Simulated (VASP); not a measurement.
# Li2Se (Fm-3m) in VASP: notebook

The runs below take Li2Se through single point, with LDA.

Everything below comes from runs of VASP 6.6.1. Logs are shortened: lines on timing, memory, paths and dates and some standing lists are left out, and cuts for length are marked.

### Step 1. The cell of the first run

Symmetry: Fm-3m, No. 225, cubic system. The conventional cell has a = 5.882 Å, b = 5.882 Å, c = 5.882 Å, α = 90.00°, β = 90.00°, γ = 90.00°. Se (site symmetry m-3m) has 8 Li at 2.55 Å within 3.4 Å. Li (site symmetry -43m) has 4 Se at 2.55 Å and 6 Li at 2.94 Å within 3.4 Å.

### Step 2. Single point, LDA

INCAR

```
PREC     = Accurate       # precision mode
ENCUT    = 750            # plane-wave cutoff, eV
EDIFF    = 1E-6           # SCF threshold, eV
ISMEAR   = -1             # smearing method
SIGMA    = 0.05           # smearing width, eV
LREAL    = F              # projectors in reciprocal space
LASPH    = T              # aspherical terms in the spheres
NELM     = 120            # most SCF steps
ALGO     = Normal         # electronic algorithm
ISIF     = 2              # what is computed and relaxed
LWAVE    = F              # write WAVECAR
LCHARG   = F              # write CHGCAR
GGA      = CA             # functional
NBANDS   = 13             # bands
GGA_COMPAT= F
```

KPOINTS

```
regular mesh
0
Gamma
  7 7 7
```

POSCAR

```
Li2Se
1.0
    0.0000000000      2.9412072914      2.9412072914
    2.9412072914      0.0000000000      2.9412072914
    2.9412072914      2.9412072914      0.0000000000
Se Li
1 2
Direct
    0.0000000000      0.0000000000      0.0000000000
    0.7500000000      0.7500000000      0.7500000000
    0.2500000000      0.2500000000      0.2500000000
```

Potentials or basis: VASP PAW LDA potentials, release 64 (Se, Li_sv).

Started as:

```
cat potpaw_LDA.64/Se/POTCAR potpaw_LDA.64/Li_sv/POTCAR > POTCAR
mpirun -np 1 vasp_std > vasp.out
```

OUTCAR:

```text
PREC = Accurate
   ENCUT = 750
   EDIFF = 1E-6
   ISMEAR = -1
   LREAL = F
   LASPH = T
   NELM = 120
   ISIF = 2
   GGA = CA

 ion  position               nearest neighbor table
   1  0.000  0.000  0.000-   2 2.55   3 2.55   2 2.55   2 2.55   2 2.55   3 2.55   3 2.55   3 2.55

   2  0.750  0.750  0.750-   1 2.55   1 2.55   1 2.55   1 2.55
   3  0.250  0.250  0.250-   1 2.55   1 2.55   1 2.55   1 2.55

  LATTYP: Found a face centered cubic cell.
 ALAT       =     5.8824145828

  Lattice vectors:

 A1 = (   0.0000000000,   2.9412072914,   2.9412072914)
 A2 = (   2.9412072914,   0.0000000000,   2.9412072914)
 A3 = (   2.9412072914,   2.9412072914,   0.0000000000)

Analysis of symmetry for initial positions (statically):
=====================================================================
 Subroutine PRICEL returns:
 Original cell was already a primitive cell.

 Routine SETGRP: Setting up the symmetry group for a
 face centered cubic supercell.

 Subroutine GETGRP returns: Found 48 space group operations
 (whereof 48 operations were pure point group operations)
 out of a pool of 48 trial point group operations.

The static configuration has the point symmetry O_h .

Analysis of symmetry for dynamics (positions and initial velocities):
=====================================================================
 Subroutine PRICEL returns:
 Original cell was already a primitive cell.

 Routine SETGRP: Setting up the symmetry group for a
 face centered cubic supercell.

 Subroutine GETGRP returns: Found 48 space group operations
 (whereof 48 operations were pure point group operations)
 out of a pool of 48 trial point group operations.

The dynamic configuration has the point symmetry O_h .

 Subroutine INISYM returns: Found 48 space group operations
 (whereof 48 operations are pure point group operations),
 and found     1 'primitive' translations

----------------------------------------------------------------------------------------

                                     Primitive cell

  volume of cell :      50.8870

  direct lattice vectors                    reciprocal lattice vectors
     0.000000000  2.941207291  2.941207291    -0.169998219  0.169998219  0.169998219
     2.941207291  0.000000000  2.941207291     0.169998219 -0.169998219  0.169998219
     2.941207291  2.941207291  0.000000000     0.169998219  0.169998219 -0.169998219

  length of vectors
     4.159495241  4.159495241  4.159495241     0.294445552  0.294445552  0.294445552

  position of ions in fractional coordinates (direct lattice)
     0.000000000  0.000000000  0.000000000
     0.750000000  0.750000000  0.750000000
     0.250000000  0.250000000  0.250000000

  ion indices of the primitive-cell ions
   primitive index   ion index
                 1           1
                 2           2
                 3           3

----------------------------------------------------------------------------------------

 KPOINTS: regular mesh

Automatic generation of k-mesh.
 Grid dimensions read from file:
 generate k-points for:    7    7    7

 Generating k-lattice:

  Cartesian coordinates                     Fractional coordinates (reciprocal lattice)
    -0.024285460  0.024285460  0.024285460     0.142857143  0.000000000  0.000000000
     0.024285460 -0.024285460  0.024285460     0.000000000  0.142857143  0.000000000
     0.024285460  0.024285460 -0.024285460     0.000000000  0.000000000  0.142857143

  Length of vectors
     0.042063650  0.042063650  0.042063650

  Shift w.r.t. Gamma in fractional coordinates (k-lattice)
     0.000000000  0.000000000  0.000000000

 Subroutine IBZKPT returns following result:
 ===========================================

 Found     20 irreducible k-points:

 Following reciprocal coordinates:
            Coordinates               Weight
  0.000000  0.000000  0.000000      1.000000
  0.142857  0.000000  0.000000      8.000000
  0.285714  0.000000  0.000000      8.000000
  0.428571  0.000000  0.000000      8.000000
  0.142857  0.142857  0.000000      6.000000
  0.285714  0.142857  0.000000     24.000000
[... 12 lines left out ...]
 -0.428571  0.428571  0.142857     24.000000
 -0.285714  0.428571  0.142857     24.000000
   k-points           NKPTS =     20   k-points in BZ     NKDIM =     20   number of bands    NBANDS=     13
   number of dos      NEDOS =    301   number of ions     NIONS =      3
   total plane-waves  NPLWV =  64000
   dimension x,y,z NGX =    40 NGY =   40 NGZ =   40
   dimension x,y,z NGXF=    80 NGYF=   80 NGZF=   80
   ions per type =               1   2
   NGX,Y,Z   is equivalent  to a cutoff of  15.99, 15.99, 15.99 a.u.
   NGXF,Y,Z  is equivalent  to a cutoff of  31.97, 31.97, 31.97 a.u.
 SYSTEM =  unknown system
   PREC   = accura    normal or accurate (medium, high low for compatibility)
   ISTART =      0    job   : 0-new  1-cont  2-samecut
   ICHARG =      2    charge: 1-file 2-atom 10-const
   ISPIN  =      1    spin polarized calculation?
   LNONCOLLINEAR =      F non collinear calculations
   LSORBIT =      F    spin-orbit coupling
   LASPH  =      T    aspherical Exc in radial PAW
   ENCUT  =  750.0 eV  55.12 Ry    7.42 a.u.   9.29  9.29  9.29*2*pi/ulx,y,z
   NELM   =    120;   NELMIN=  2; NELMDL= -5     # of ELM steps
   EDIFF  = 0.1E-05   stopping-criterion for ELM
   LREAL  =      F    real-space projection
   EDIFFG = 0.1E-04   stopping-criterion for IOM
   NSW    =      0    number of steps for IOM
   IBRION =     -1    ionic relax: 0-MD 1-quasi-New 2-CG
   NFREE  =      0    steps in history (QN), initial steepest desc. (CG)
   ISIF   =      2    stress and relaxation
   ISYM   =      2    0-nonsym 1-usesym 2-fastsym
   POTIM  = 0.5000    time-step for ionic-motion
   TEBEG  =    0.0;   TEEND  =   0.0 temperature during run
   PSTRESS=    0.0 pullay stress
   NELECT =      12.0000    total number of electrons
   NUPDOWN=      -1.0000    fix difference up-down
   EMIN   =  10.00;   EMAX   =-10.00  energy-range for DOS
   EFERMI =   0.00;   METHOD = LEGACY
   ISMEAR =    -1;   SIGMA  =   0.05  broadening in eV -4-tet -1-fermi 0-gaus
   EFERMI_NEDOS =   21; number of points for ismear=-14 and -15
   IALGO  =     38    algorithm
   IMIX   =      4    mixing-type and parameters
     AMIX     =   0.40;   BMIX     =  1.00
     AMIX_MAG =   1.60;   BMIX_MAG =  1.00
  volume/ion in A,a.u.               =      16.96       114.47
  Fermi-wavevector in a.u.,A,eV,Ry     =   1.011423  1.911313 13.918448  1.022977
  Thomas-Fermi vector in A             =   2.144472
   LORBIT       =      0    0 simple, 1 ext, 2 COOP (PROOUT), +10 PAW based schemes
   GGA     = CA    functional components
   LHFCALC =     F    Hartree Fock is set to
   AEXX    =    0.0000 exact exchange contribution
   IVDW    =     0    specifies the selected vdW correction
   LEPSILON=     F    determine dielectric tensor
   LRPA    =     F    only Hartree local field effects (RPA)
 non-spin polarized calculation
  energy-cutoff  :      750.00
  volume of cell :       50.89
 maximum number of plane-waves:      2421
 NGX is ok and might be reduce to    40
   NGX = 19   NGY = 19   NGZ = 19

 number of electron      11.9999999 magnetization

 Free energy of the ion-electron system (eV)
  ---------------------------------------------------
  ext. energy  EPLUGINS =         0.00000000
  ---------------------------------------------------
  free energy    TOTEN  =       -12.17748576 eV

  energy without entropy =      -12.17748576  energy(sigma->0) =      -12.17748576

 E-fermi :   2.4328     XC(G=0):  -8.7684

 val. band max:        1.3469881509   @ k =   0.0000   0.0000   0.0000
 cond. band min:       4.2448998408   @ k =   0.4286   0.4286   0.0000
 fundamental gap:      2.8979116900
 Fermi energy:         2.4327750315

 k-point     1 :       0.0000    0.0000    0.0000
  band No.  band energies     occupation
      1     -42.2848      2.00000
      2     -42.2500      2.00000
      3     -10.2406      2.00000
      4       1.3470      2.00000
      5       1.3470      2.00000
      6       1.3470      2.00000
      7       4.8188      0.00000
      8       6.8407      0.00000
      9       6.8407      0.00000
     10       6.8407      0.00000
     11      12.1010      0.00000
     12      12.1010      0.00000
     13      12.2891      0.00000

 k-point     2 :       0.1429    0.0000    0.0000
  band No.  band energies     occupation
      1     -42.2829      2.00000
      2     -42.2516      2.00000
      3     -10.1714      2.00000
      4       0.4626      2.00000
      5       1.2137      2.00000
      6       1.2137      2.00000
      7       5.4165      0.00000
      8       7.1473      0.00000
      9       7.1473      0.00000
     10       7.4029      0.00000
     11      10.6415      0.00000
     12      10.6415      0.00000
     13      12.4793      0.00000

 k-point     3 :       0.2857    0.0000    0.0000
  band No.  band energies     occupation
      1     -42.2778      2.00000
      2     -42.2561      2.00000
      3     -10.0047      2.00000
      4      -0.8717      2.00000
      5       0.9573      2.00000
      6       0.9573      2.00000
      7       6.0968      0.00000
      8       7.4208      0.00000
      9       7.4208      0.00000
     10       8.5779      0.00000
     11      10.5937      0.00000
     12      10.5937      0.00000
     13      13.1210      0.00000

 k-point     4 :       0.4286    0.0000    0.0000
  band No.  band energies     occupation
      1     -42.2706      2.00000
      2     -42.2629      2.00000
      3      -9.8572      2.00000
      4      -1.6946      2.00000
      5       0.7827      2.00000
      6       0.7827      2.00000
      7       6.5123      0.00000
      8       7.2346      0.00000
      9       7.2346      0.00000
     10       9.2873      0.00000
     11      12.2281      0.00000
     12      12.2281      0.00000
     13      14.0120      0.00000

 k-point     5 :       0.1429    0.1429    0.0000
  band No.  band energies     occupation
      1     -42.2824      2.00000
      2     -42.2520      2.00000
      3     -10.1488      2.00000
      4       0.6105      2.00000
      5       0.9446      2.00000
      6       0.9446      2.00000
      7       5.5973      0.00000
      8       6.9806      0.00000
      9       7.5569      0.00000
     10       7.5569      0.00000
     11       9.5731      0.00000
     12      12.4334      0.00000
     13      12.9481      0.00000
[... 193 lines left out ...]
 k-point    18 :      -0.4286    0.2857    0.1429
  band No.  band energies     occupation
      1     -42.2695      2.00000
      2     -42.2636      2.00000
      3      -9.7732      2.00000
      4      -1.3365      2.00000
      5      -0.2241      2.00000
      6       0.2469      2.00000
      7       6.5308      0.00000
      8       7.3299      0.00000
      9       9.1359      0.00000
     10       9.6547      0.00000
     11      11.1338      0.00000
     12      11.9898      0.00000
     13      14.6238      0.00000

 k-point    19 :      -0.4286    0.4286    0.1429
  band No.  band energies     occupation
      1     -42.2707      2.00000
      2     -42.2623      2.00000
      3      -9.7309      2.00000
      4      -1.0189      2.00000
      5      -0.3846      2.00000
      6      -0.2906      2.00000
      7       5.2779      0.00000
      8       8.2374      0.00000
      9       9.0323      0.00000
     10      11.4171      0.00000
     11      11.6907      0.00000
     12      12.6665      0.00000
     13      14.2238      0.00000

 k-point    20 :      -0.2857    0.4286    0.1429
  band No.  band energies     occupation
      1     -42.2672      2.00000
      2     -42.2657      2.00000
      3      -9.7148      2.00000
      4      -0.9670      2.00000
      5      -0.7568      2.00000
      6      -0.1857      2.00000
      7       6.1444      0.00000
      8       8.0447      0.00000
      9       9.4051      0.00000
     10       9.9949      0.00000
     11      11.6933      0.00000
     12      11.9605      0.00000
     13      14.3849      0.00000

------------------------ aborting loop because EDIFF is reached ----------------------------------------

  FORCE on cell =-STRESS in cart. coord.  units (eV):
  Direction    XX          YY          ZZ          XY          YZ          ZX
  --------------------------------------------------------------------------------------
  -------------------------------------------------------------------------------------
  Total       -0.2032011     -0.2032011     -0.2032011      0.0000000     -0.0000000      0.0000000
  in kB       -6.3977872     -6.3977872     -6.3977872      0.0000000     -0.0000000      0.0000000
  external PRESSURE =      -6.3977872 kB  Pullay stress =       0.0000000 kB

 VOLUME and BASIS-vectors are now :
 -----------------------------------------------------------------------------
  energy-cutoff  :      750.00
  volume of cell :       50.89
      direct lattice vectors                 reciprocal lattice vectors
     0.000000000  2.941207291  2.941207291    -0.169998219  0.169998219  0.169998219
     2.941207291  0.000000000  2.941207291     0.169998219 -0.169998219  0.169998219
     2.941207291  2.941207291  0.000000000     0.169998219  0.169998219 -0.169998219

 POSITION                                       TOTAL-FORCE (eV/Angst)
 -----------------------------------------------------------------------------------
      0.00000      0.00000      0.00000        -0.000000      0.000000      0.000000
      4.41181      4.41181      4.41181         0.000000     -0.000000      0.000000
      1.47060      1.47060      1.47060        -0.000000      0.000000     -0.000000
 -----------------------------------------------------------------------------------
    total drift:                                0.000000     -0.000000      0.000000

  FREE ENERGIE OF THE ION-ELECTRON SYSTEM (eV)
  ---------------------------------------------------
  free  energy   TOTEN  =       -12.1774857552 eV

  energy  without entropy=      -12.1774857552  energy(sigma->0) =      -12.17748576
```

Wall time 43 s (1 thread of Intel Xeon 8259CL, shared host); peak memory 0.2 GiB.

Results:

| Item | Value |
| --- | --- |
| Free energy | -12.1775 eV |
| Pressure | -0.6 GPa |
| Band gap on the k mesh | 2.90 eV (least direct gap 3.47 eV) |

Levels at points of the mesh, in eV from the valence-band top:
```csv
k point,band 3,band 4,band 5,band 6,band 7,band 8,band 9,band 10
"(0.00, 0.00, 0.00)",-11.59,0.00,0.00,0.00,3.47,5.49,5.49,5.49
```

Caveat: an odd mesh through Γ misses points on the zone boundary, where band edges can lie. LDA gaps usually lie below the measured ones, often by a third to a half.

### Step 3. Single point, LDA

This run uses another cell than the first one, of 17.32 Å³/atom.

INCAR

```
ALGO = Normal
EDIFF = 1E-6
ENCUT = 750
GGA_COMPAT = False
ISIF = 2
ISMEAR = -1
LASPH = True
LCHARG = False
LREAL = False
LWAVE = False
NBANDS = 13
NELM = 120
PREC = Accurate
SIGMA = 0.05
```

KPOINTS

```
k-points
0
Gamma
  7 7 7
```

POSCAR

```
Li2Se
1.0
    0.0000000000      2.9619207013      2.9619207013
    2.9619207013      0.0000000000      2.9619207013
    2.9619207013      2.9619207013      0.0000000000
Se Li
1 2
Direct
    0.0000000000      0.0000000000      0.0000000000
    0.7500000000      0.7500000000      0.7500000000
    0.2500000000      0.2500000000      0.2500000000
```

Potentials or basis: VASP PAW LDA potentials, release 64 (Se, Li_sv).

Started as:

```
cat potpaw_LDA.64/Se/POTCAR potpaw_LDA.64/Li_sv/POTCAR > POTCAR
mpirun -np 1 vasp_std > vasp.out
```

OUTCAR:

```text
EDIFF = 1E-6
   ENCUT = 750
   ISIF = 2
   ISMEAR = -1
   LASPH = True
   LREAL = False
   NELM = 120
   PREC = Accurate

 ion  position               nearest neighbor table
   1  0.000  0.000  0.000-   2 2.57   2 2.57   2 2.57   3 2.57   3 2.57   3 2.57   3 2.57   2 2.57

   2  0.750  0.750  0.750-   1 2.57   1 2.57   1 2.57   1 2.57
   3  0.250  0.250  0.250-   1 2.57   1 2.57   1 2.57   1 2.57

  LATTYP: Found a face centered cubic cell.
 ALAT       =     5.9238414026

  Lattice vectors:

 A1 = (   0.0000000000,   2.9619207013,   2.9619207013)
 A2 = (   2.9619207013,   0.0000000000,   2.9619207013)
 A3 = (   2.9619207013,   2.9619207013,   0.0000000000)

Analysis of symmetry for initial positions (statically):
=====================================================================
 Subroutine PRICEL returns:
 Original cell was already a primitive cell.

 Routine SETGRP: Setting up the symmetry group for a
 face centered cubic supercell.

 Subroutine GETGRP returns: Found 48 space group operations
 (whereof 48 operations were pure point group operations)
 out of a pool of 48 trial point group operations.

The static configuration has the point symmetry O_h .

[... 174 lines left out ...]
      9       6.7035      0.00000
     10       6.7035      0.00000
     11      11.9050      0.00000
     12      11.9050      0.00000
     13      12.0775      0.00000
[... 290 lines left out ...]
  band No.  band energies     occupation
      1     -42.4276      2.00000
      2     -42.4263      2.00000
      3      -9.8080      2.00000
      4      -1.0361      2.00000
      5      -0.8393      2.00000
      6      -0.2719      2.00000
      7       5.9919      0.00000
      8       7.8448      0.00000
      9       9.1968      0.00000
     10       9.7805      0.00000
     11      11.4308      0.00000
     12      11.7029      0.00000
     13      14.1068      0.00000

------------------------ aborting loop because EDIFF is reached ----------------------------------------

  FORCE on cell =-STRESS in cart. coord.  units (eV):
  Direction    XX          YY          ZZ          XY          YZ          ZX
  --------------------------------------------------------------------------------------
  -------------------------------------------------------------------------------------
  Total       -0.4435437     -0.4435437     -0.4435437      0.0000000     -0.0000000      0.0000000
  in kB      -13.6740366    -13.6740366    -13.6740366      0.0000000     -0.0000000      0.0000000
  external PRESSURE =     -13.6740366 kB  Pullay stress =       0.0000000 kB

 VOLUME and BASIS-vectors are now :
 -----------------------------------------------------------------------------
  energy-cutoff  :      750.00
  volume of cell :       51.97
      direct lattice vectors                 reciprocal lattice vectors
     0.000000000  2.961920701  2.961920701    -0.168809381  0.168809381  0.168809381
     2.961920701  0.000000000  2.961920701     0.168809381 -0.168809381  0.168809381
     2.961920701  2.961920701  0.000000000     0.168809381  0.168809381 -0.168809381

 POSITION                                       TOTAL-FORCE (eV/Angst)
 -----------------------------------------------------------------------------------
      0.00000      0.00000      0.00000        -0.000000     -0.000000     -0.000000
      4.44288      4.44288      4.44288         0.000000      0.000000      0.000000
      1.48096      1.48096      1.48096        -0.000000      0.000000     -0.000000
 -----------------------------------------------------------------------------------
    total drift:                                0.000000     -0.000000      0.000000

  FREE ENERGIE OF THE ION-ELECTRON SYSTEM (eV)
  ---------------------------------------------------
  free  energy   TOTEN  =       -12.1711642522 eV

  energy  without entropy=      -12.1711642522  energy(sigma->0) =      -12.17116425
```

stdout:

```text
POSCAR found type information on POSCAR SeLi
 POSCAR found :  2 types and       3 ions
 scaLAPACK will be used
 LDA part: xc-table for (Slater(with rela. corr.)+CA(PZ))
 , standard interpolation
 POSCAR, INCAR and KPOINTS ok, starting setup
 FFT: planning ... GRIDC
 FFT: planning ... GRID_SOFT
 FFT: planning ... GRID
 WAVECAR not read
 entering main loop
```

Run time: 44 s. Hardware: 1 thread of Intel Xeon 8259CL, shared host; peak memory 0.2 GiB.

Results:

```
Free energy            : -12.1712 eV
Pressure               : -1.4 GPa
Band gap on the k mesh : 2.91 eV (least direct gap 3.38 eV)
```

Levels at points of the mesh, in eV from the valence-band top:
| k point | band 2 | band 3 | band 4 | band 5 | band 6 | band 7 | band 8 | band 9 | band 10 | band 11 |
| --- | --- | --- | --- | --- | --- | --- | --- | --- | --- | --- |
| (0.00, 0.00, 0.00) | -43.63 | -11.53 | 0.00 | 0.00 | 0.00 | 3.38 | 5.49 | 5.49 | 5.49 | 10.69 |

Caveat: an odd mesh through Γ misses points on the zone boundary, where band edges can lie.
